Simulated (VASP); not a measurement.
# HfZr2Se4 (I4/mmm) in VASP: single point with PBE

Aim: the single point of HfZr2Se4 with PBE.

All numbers are computed with VASP 6.6.1; they aren't measurements. Logs are shortened: lines on timing, memory, paths and dates and some standing lists are left out, and cuts for length are marked.

**1. The cell of the first run**

It takes space group I4/mmm (No. 139, tetragonal). The conventional cell has a = 6.816 Å, b = 6.816 Å, c = 6.676 Å, α = 90.00°, β = 90.00°, γ = 90.00°. Within 3.9 Å of Zr (site symmetry -4m2) lie 8 Se at 2.94 Å and 2 Zr at 3.34 Å and 4 Hf at 3.79 Å. Within 3.4 Å of Hf (site symmetry 4/mmm) lie 4 Se at 2.58 Å. Se (site symmetry m2m) has 1 Hf at 2.58 Å and 4 Zr at 2.94 Å and 4 Se at 3.17 to 3.36 Å within 3.4 Å.

The cell was generated, and may not be a known phase.

**2. Single point, PBE**

INCAR reads:

```
SYSTEM = HfZr2Se4
PREC = Accurate
ENCUT = 500
EDIFF = 1E-6
ISMEAR = 0
SIGMA = 0.15
LREAL = .False.
LASPH = .True.
NELM = 120
ALGO = Normal
ISIF = 2
LWAVE = .False.
LCHARG = .False.
GGA = PE
NBANDS = 38
GGA_COMPAT = .False.
```

KPOINTS reads:

```
Automatic mesh
0
Gamma
  3 3 3
  0 0 0
```

POSCAR reads:

```
HfZr2Se4
1.0
   -3.4081843533      3.4081843533      3.3382185426
    3.4081843533     -3.4081843533      3.3382185426
    3.4081843533      3.4081843533     -3.3382185426
Zr Hf Se
2 1 4
Direct
    0.7500000000      0.2500000000      0.5000000000
    0.2500000000      0.7500000000      0.5000000000
    0.0000000000      0.0000000000      0.0000000000
    0.2674808065      0.2674808065      0.5349616129
    0.2674808065      0.7325191935      0.0000000000
    0.7325191935      0.7325191935      0.4650383871
    0.7325191935      0.2674808065      0.0000000000
```

Potentials or basis: VASP PAW PBE potentials, release 64 (Zr_sv, Hf_pv, Se).

Command:

```bash
$ cat potpaw_PBE.64/Zr_sv/POTCAR potpaw_PBE.64/Hf_pv/POTCAR potpaw_PBE.64/Se/POTCAR > POTCAR
$ mpirun -np 1 vasp_std > vasp.out
```

OUTCAR:

```text
SYSTEM = HfZr2Se4
   PREC = Accurate
   ENCUT = 500
   EDIFF = 1E-6
   ISMEAR = 0
   LREAL = .False.
   LASPH = .True.
   NELM = 120
   ISIF = 2
   GGA = PE

 ion  position               nearest neighbor table
   1  0.750  0.250  0.500-   4 2.94   6 2.94   5 2.94   7 2.94   7 2.94   5 2.94   6 2.94   4 2.94
                             2 3.34   2 3.34   3 3.79   3 3.79   3 3.79   3 3.79
   2  0.250  0.750  0.500-   4 2.94   6 2.94   5 2.94   7 2.94   5 2.94   7 2.94   6 2.94   4 2.94
                             1 3.34   1 3.34   3 3.79   3 3.79   3 3.79   3 3.79
   3  0.000  0.000  0.000-   4 2.58   6 2.58   7 2.58   5 2.58   2 3.79   1 3.79   2 3.79   1 3.79
                             1 3.79   2 3.79   1 3.79   2 3.79
   4  0.267  0.267  0.535-   3 2.58   2 2.94   1 2.94   2 2.94   1 2.94
   5  0.267  0.733  0.000-   3 2.58   2 2.94   1 2.94   2 2.94   1 2.94
   6  0.733  0.733  0.465-   3 2.58   1 2.94   2 2.94   1 2.94   2 2.94
   7  0.733  0.267  0.000-   3 2.58   1 2.94   2 2.94   1 2.94   2 2.94

  LATTYP: Found a body centered tetragonal cell.
 ALAT       =     6.8163687066
 C/A-ratio  =     0.9794712365

  Lattice vectors:

 A1 = (  -3.4081843533,   3.4081843533,   3.3382185426)
 A2 = (   3.4081843533,  -3.4081843533,   3.3382185426)
 A3 = (   3.4081843533,   3.4081843533,  -3.3382185426)

Analysis of symmetry for initial positions (statically):
=====================================================================
 Subroutine PRICEL returns:
 Original cell was already a primitive cell.

 Routine SETGRP: Setting up the symmetry group for a
 body centered tetragonal supercell.

 Subroutine GETGRP returns: Found 16 space group operations
 (whereof 16 operations were pure point group operations)
 out of a pool of 16 trial point group operations.

The static configuration has the point symmetry D_4h.

Analysis of symmetry for dynamics (positions and initial velocities):
=====================================================================
 Subroutine PRICEL returns:
 Original cell was already a primitive cell.

 Routine SETGRP: Setting up the symmetry group for a
 body centered tetragonal supercell.

 Subroutine GETGRP returns: Found 16 space group operations
 (whereof 16 operations were pure point group operations)
 out of a pool of 16 trial point group operations.

The dynamic configuration has the point symmetry D_4h.

 Subroutine INISYM returns: Found 16 space group operations
 (whereof 16 operations are pure point group operations),
 and found     1 'primitive' translations

----------------------------------------------------------------------------------------

                                     Primitive cell

[... 90 lines left out ...]
   TEBEG  =    0.0;   TEEND  =   0.0 temperature during run
   PSTRESS=    0.0 pullay stress
   NELECT =      58.0000    total number of electrons
   NUPDOWN=      -1.0000    fix difference up-down
   EMIN   =  10.00;   EMAX   =-10.00  energy-range for DOS
   EFERMI =   0.00;   METHOD = LEGACY
   ISMEAR =     0;   SIGMA  =   0.15  broadening in eV -4-tet -1-fermi 0-gaus
   EFERMI_NEDOS =   21; number of points for ismear=-14 and -15
   IALGO  =     38    algorithm
   IMIX   =      4    mixing-type and parameters
     AMIX     =   0.40;   BMIX     =  1.00
     AMIX_MAG =   1.60;   BMIX_MAG =  1.00
  volume/ion in A,a.u.               =      22.16       149.53
  Fermi-wavevector in a.u.,A,eV,Ry     =   1.179444  2.228825 18.926892  1.391087
  Thomas-Fermi vector in A             =   2.315754
   LORBIT       =      0    0 simple, 1 ext, 2 COOP (PROOUT), +10 PAW based schemes
   GGA     = PE    functional components
   LHFCALC =     F    Hartree Fock is set to
   AEXX    =    0.0000 exact exchange contribution
   IVDW    =     0    specifies the selected vdW correction
   LEPSILON=     F    determine dielectric tensor
   LRPA    =     F    only Hartree local field effects (RPA)
 non-spin polarized calculation
 Gauss-broadening in eV      SIGMA  =   0.15
  energy-cutoff  :      500.00
  volume of cell :      155.10
 maximum number of plane-waves:      4005
 NGX is ok and might be reduce to    48

 number of electron      57.9999999 magnetization

 Free energy of the ion-electron system (eV)
  ---------------------------------------------------
  ext. energy  EPLUGINS =         0.00000000
  ---------------------------------------------------
  free energy    TOTEN  =       -46.40429294 eV

  energy without entropy =      -46.32940841  energy(sigma->0) =      -46.36685067

 E-fermi :   6.8720     XC(G=0): -10.4910

 val. band max:        6.8697526898   @ k =   0.3333   0.3333  -0.0000
 cond. band min:       6.9077788095   @ k =   0.0000   0.0000   0.0000
 fundamental gap:      0.0380261197
 Fermi energy:         6.8719796014

 k-point     1 :       0.0000    0.0000    0.0000
  band No.  band energies     occupation
      1     -43.1300      2.00000
      2     -43.1014      2.00000
      3     -25.2317      2.00000
      4     -24.9770      2.00000
      5     -24.9770      2.00000
      6     -21.2363      2.00000
[... 235 lines left out ...]
     37       9.0762      0.00000
     38      10.3424      0.00000

------------------------ aborting loop because EDIFF is reached ----------------------------------------

  FORCE on cell =-STRESS in cart. coord.  units (eV):
  Direction    XX          YY          ZZ          XY          YZ          ZX
  --------------------------------------------------------------------------------------
  -------------------------------------------------------------------------------------
  Total        0.3984827      0.3984827      0.3987966      0.0000000     -0.0000000      0.0000000
  in kB        4.1162250      4.1162250      4.1194679      0.0000000     -0.0000000      0.0000000
  external PRESSURE =       4.1173059 kB  Pullay stress =       0.0000000 kB

 VOLUME and BASIS-vectors are now :
 -----------------------------------------------------------------------------
  energy-cutoff  :      500.00
  volume of cell :      155.10
      direct lattice vectors                 reciprocal lattice vectors
    -3.408184353  3.408184353  3.338218543     0.000000000  0.146705679  0.149780487
     3.408184353 -3.408184353  3.338218543     0.146705679  0.000000000  0.149780487
     3.408184353  3.408184353 -3.338218543     0.146705679  0.146705679  0.000000000

 POSITION                                       TOTAL-FORCE (eV/Angst)
 -----------------------------------------------------------------------------------
     -0.00000      3.40818      1.66911         0.000000     -0.000000      0.000000
      3.40818     -0.00000      1.66911        -0.000000     -0.000000      0.000000
      0.00000      0.00000      0.00000         0.000000     -0.000000      0.000000
      1.82325      1.82325      0.00000        -0.021942     -0.021942      0.000000
      1.58494     -1.58494      3.33822         0.021942     -0.021942     -0.000000
      1.58494      1.58494      3.33822         0.021942      0.021942     -0.000000
     -1.58494      1.58494      3.33822        -0.021942      0.021942      0.000000
 -----------------------------------------------------------------------------------
    total drift:                               -0.000000     -0.000000      0.000000

  FREE ENERGIE OF THE ION-ELECTRON SYSTEM (eV)
  ---------------------------------------------------
  free  energy   TOTEN  =       -46.4042929362 eV

  energy  without entropy=      -46.3294084088  energy(sigma->0) =      -46.36685067
```

stdout:

```text
POSCAR found type information on POSCAR ZrHfSe
 POSCAR found :  3 types and       7 ions
 scaLAPACK will be used
 LDA part: xc-table for (Slater+PW92), standard interpolation
 POSCAR, INCAR and KPOINTS ok, starting setup
 FFT: planning ... GRIDC
 FFT: planning ... GRID_SOFT
 FFT: planning ... GRID
 WAVECAR not read
 entering main loop
```

Wall time 61 s (1 thread of Intel Xeon 8481C, shared host); peak memory 0.34 GiB.

Results:

```yaml
Free_energy: -46.4043 eV
Pressure: 0.4 GPa
Largest_force: 0.031 eV/Å
Band_gap_on_the_k_mesh: zero (bands 29 and 30 overlap by 0.15 eV)
```

Forces in eV/Å, atoms in the order of the input:
```
Zr   0.000  0.000  0.000
Zr   0.000  0.000  0.000
Hf   0.000  0.000  0.000
Se  -0.022 -0.022  0.000
Se   0.022 -0.022  0.000
Se   0.022  0.022  0.000
Se  -0.022  0.022  0.000
```

Caveat: the k points lie up to 0.44 Å⁻¹ apart; spin-orbit coupling is left out, which moves the levels of the heavy elements.

The gap in the log of VASP goes by the Fermi energy; the results here count the filled bands.